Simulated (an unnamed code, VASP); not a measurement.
**Two plane-wave programs on Si**

```
CELL_PARAMETERS angstrom
3.70541 0.00000 0.00000
-1.85271 3.20898 0.00000
0.00000 0.00000 6.61972
ATOMIC_POSITIONS crystal
Si 0.33333 0.66667 0.07258
Si 0.66667 0.33333 0.57258
Si 0.33333 0.66667 0.42742
Si 0.66667 0.33333 0.92742
```

Alike in both runs: task single point; functional LDA; k mesh 12 × 12 × 6; occupations gaussian, width 0.03 eV; no spin polarisation.

|  | VASP | unnamed code |
| --- | --- | --- |
| version | VASP 6.6.1 | unnamed code |
| potentials or method | VASP PAW LDA potentials, release 64 (Si), cutoff 520 eV | scalar-relativistic, plane waves, PAW |
| valence electrons in the cell | 16 | 16 |

```tsv
	VASP	unnamed code	unnamed code less VASP
gap on the k mesh at the Fermi level (eV)	none	none	-
pressure (GPa)	-0.7	-0.8	-0.08
traceless stress, the component that is largest in VASP (GPa)	-6.44	-6.41	+0.034
rms of the force components (eV/Å)	0.507	0.509	+0.0022
```

LDA's correlation is that of Perdew and Zunger in VASP and of Perdew and Wang (1992) in the unnamed code. Atom by atom the forces differ by 0.002 eV/Å (rms over components). A gap of «none» marks a metal or a gap that the smearing closes.

Cost of the runs:

|  | VASP | unnamed code |
| --- | --- | --- |
| wall time | not given | 3.8 s |
| run on | 1 core | 2 threads |
| processor | Intel Xeon 6975P-C | Arm Neoverse N1 |
| launch command | `mpirun -np 1 vasp_std > vasp.out` | `dft run input.yaml --threads 2 --pin off --max-ram 4096MiB --backend cpu --events-out ev --progress --plain --runs-dir out` |

Each time is that of a single run on a host shared with other jobs, which can slow it. A run may also have computed things that aren't shown. The unnamed code was a development build. These times show the scale of the cost.
